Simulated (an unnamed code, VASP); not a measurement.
MgZrH4 in VASP and in the unnamed code

```
Mg Zr H
1.0
     3.35343    0.00000    0.00000
    -1.67671    2.90415    0.00000
     0.00000    0.00000    5.96504
Mg Zr H
1 1 4
Direct
  0.66667 0.33333 0.26265
  0.33333 0.66667 0.74677
  0.66667 0.33333 0.59270
  0.00000 0.00000 0.77752
  0.33333 0.66667 0.39777
  0.66667 0.33333 0.91912
```

Alike in both runs: functional PBE; k mesh 3 × 3 × 3; occupations gaussian, width 0.15 eV; no spin polarisation.

The unnamed code relaxed the structure, and its values are those at the end. VASP's run is a single point on that final structure, the one shown.

|  | VASP | unnamed code |
| --- | --- | --- |
| version | VASP 6.6.1 | unnamed code |
| potentials or method | VASP PAW PBE potentials, release 64 (Mg, Zr_sv, H) | scalar-relativistic, plane waves, PAW |
| plane-wave cutoff (eV) | 600 | 420 |
| valence electrons in the cell | 18 | 26 |

VASP gave:

```
gap on the k mesh at the Fermi level (eV) : none
pressure (GPa)                            : 0.0
rms of the force components (eV/Å)        : 0.017
```

Task: Estimate the unnamed code's values.

Result: gap on the k mesh at the Fermi level (eV): none; pressure (GPa): 0.0; rms of the force components (eV/Å): 0.016.

A gap of «none» marks a metal or a gap that the smearing closes. VASP's potentials hold 18 valence electrons a cell and the unnamed code's 26, so a difference there can come from the potentials and not from the codes.

The k mesh is coarse, so the values compare programs but aren't converged.

Time and hardware:

|  | VASP | unnamed code |
| --- | --- | --- |
| wall time | not given | 13 s |
| run on | 1 core | 1 thread |
| processor | AMD EPYC 7R13 (Zen 3) | Intel Xeon 6975P-C (Granite Rapids) |
| launch command | `mpirun -np 1 vasp_std > vasp.out` | `dft run input.yaml --threads 1 --pin off --max-ram 2560MiB --backend cpu --events-out ev --progress --plain --runs-dir out` |

Each time is that of a single run on a shared host, so it is rough. The unnamed code's time covers its whole relaxation, of 17 steps. The unnamed code was a development build.
